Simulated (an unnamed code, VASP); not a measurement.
Li2S: VASP beside the unnamed code

POSCAR

```
Li2S
1.0
    0.0758745127      2.9211687404      2.9211687404
    2.9211687404      0.0758745127      2.9211687404
    2.9211687404      2.9211687404      0.0758745127
S Li
1 2
Direct
    0.0000000000      0.0000000000      0.0000000000
    0.2494469568      0.2494469568      0.2494469568
    0.7505530432      0.7505530432      0.7505530432
```

The input INCAR.step1:

```
PREC     = Accurate       # precision mode
ENCUT    = 650            # plane-wave cutoff, eV
EDIFF    = 1E-5           # SCF threshold, eV
ISMEAR   = 0              # smearing method
SIGMA    = 0.01           # smearing width, eV
LREAL    = False          # projectors in reciprocal space
LASPH    = True           # aspherical terms in the spheres
NELM     = 120            # most SCF steps
ALGO     = Normal         # electronic algorithm
ISIF     = 2              # what is computed and relaxed
LWAVE    = True           # write WAVECAR
LCHARG   = False          # write CHGCAR
NBANDS   = 13             # bands
GGA      = PE             # functional
GGA_COMPAT= False
```

INCAR.step2

```
PREC     = Accurate       # precision mode
ENCUT    = 650            # plane-wave cutoff, eV
EDIFF    = 1E-6           # SCF threshold, eV
ISMEAR   = 0              # smearing method
SIGMA    = 0.01           # smearing width, eV
LREAL    = False          # projectors in reciprocal space
LASPH    = True           # aspherical terms in the spheres
NELM     = 120            # most SCF steps
ALGO     = Normal         # electronic algorithm
ISIF     = 2              # what is computed and relaxed
LWAVE    = False          # write WAVECAR
LCHARG   = False          # write CHGCAR
GGA      = PE             # functional
LHFCALC  = True           # exact exchange
HFSCREEN = 0.2079         # screening, 1/A
PRECFOCK = Normal       
NBANDS   = 13             # bands
ISTART   = 1            
GGA_COMPAT= False
```

Contents of KPOINTS:

```
regular mesh
0
Gamma
  6 6 6
```

Input for the unnamed code:

```yaml
crystal:
  lattice:
    - [0.0758745127, 2.9211687404, 2.9211687404]
    - [2.9211687404, 0.0758745127, 2.9211687404]
    - [2.9211687404, 2.9211687404, 0.0758745127]
  atoms:
    - { symbol: S, position: [0.0, 0.0, 0.0] }
    - { symbol: Li, position: [0.2494469568, 0.2494469568, 0.2494469568] }
    - { symbol: Li, position: [0.7505530432, 0.7505530432, 0.7505530432] }
kpoints:
  mp_grid: { grid: [6, 6, 6] }
  band_path:
    path:
      - [0.0, 0.0, 0.0]
      - [0.5, 0.0, 0.5]
      - [0.625, 0.25, 0.625]
      - [0.375, 0.375, 0.75]
      - [0.5, 0.5, 0.5]
      - [0.5, 0.25, 0.75]
    npoints: 1
hamiltonian:
  xc: hse06
scf:
  occupations: { method: fixed }
  n_extra_bands: 4
output:
  forces: true
  stress: true
  eigenvalues: true
```

Change from the starting cell: shear_111 strain +4.0%.

Alike in both runs: task single point; functional HSE06; k mesh 6 × 6 × 6; no spin polarisation.

|  | VASP | unnamed code |
| --- | --- | --- |
| version | VASP 6.6.1 | unnamed code |
| potentials or method | VASP PAW PBE potentials, release 64 (S, Li_sv) | plane waves, PAW |
| plane-wave cutoff (eV) | 650 | 420 |
| occupations | gaussian, width 0.01 eV | fixed |
| valence electrons in the cell | 12 | 12 |

```tsv
	VASP	unnamed code	unnamed code less VASP
gap on the k mesh at the Fermi level (eV)	4.31	4.31	+0.005
pressure (GPa)	-2.0	-1.8	+0.18
traceless stress, the component that is largest in VASP (GPa)	-0.80	-0.80	0.000
```

The unnamed code's warnings: stress exchange threshold loose, stress scf threshold loose.
